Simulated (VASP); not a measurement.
Here is a VASP 6.6.1 calculation.

INCAR

```
PREC = Accurate
ENCUT = 520
EDIFF = 1E-6
ISMEAR = 0
SIGMA = 0.1
LREAL = False
LASPH = True
NELM = 100
ALGO = Normal
ISIF = 2
LWAVE = False
LCHARG = True
LDIPOL = True
IDIPOL = 3
DIPOL = 0.5 0.5 0.496
LELF = True
LVHAR = True
LVACPOTAV = True
NBANDS = 51
```

KPOINTS

```
Automatic mesh
0
Gamma
  12 6 1
```

POSCAR

```
Ru
1.0
    2.6738855892      0.0000000000      0.0000000000
   -2.6738855892      4.6313056940      0.0000000000
    0.0000000000      0.0000000000     21.2264228674
Ru
6
Direct
    0.3333333333      0.3333333333      0.4004442978
    0.3333333333      0.8333333333      0.4004442978
    0.6666660189      0.1666660189      0.4964987209
    0.6666660189      0.6666660189      0.4964987209
    0.3333320757      0.3333320757      0.5925505961
    0.3333320757      0.8333320757      0.5925505961
```

Potentials or basis: VASP PAW LDA potentials, release 64 (Ru_pv).

Run with:

```bash
$ cat potpaw_LDA.64/Ru_pv/POTCAR > POTCAR
$ mpirun -np 1 vasp_std > vasp.out
```

Problem. Predict the band gap on the k mesh.

Solution. Zero (bands 42 and 43 overlap by 2.11 eV).

Problem. Predict the largest force.

Solution. 0.069 eV/Å.

Forces in eV/Å, atoms in the order of the input:
```
Ru   0.000  0.000 -0.069
Ru   0.000  0.000 -0.069
Ru   0.000  0.000  0.000
Ru   0.000  0.000  0.000
Ru   0.000  0.000  0.069
Ru   0.000  0.000  0.069
```

Run time: the LDA single point behind this (6 atoms in its input) needed 8.3 min of wall time on one MPI rank of Intel Xeon Platinum 8124M (Skylake/Cascade Lake). The host was shared with other jobs.
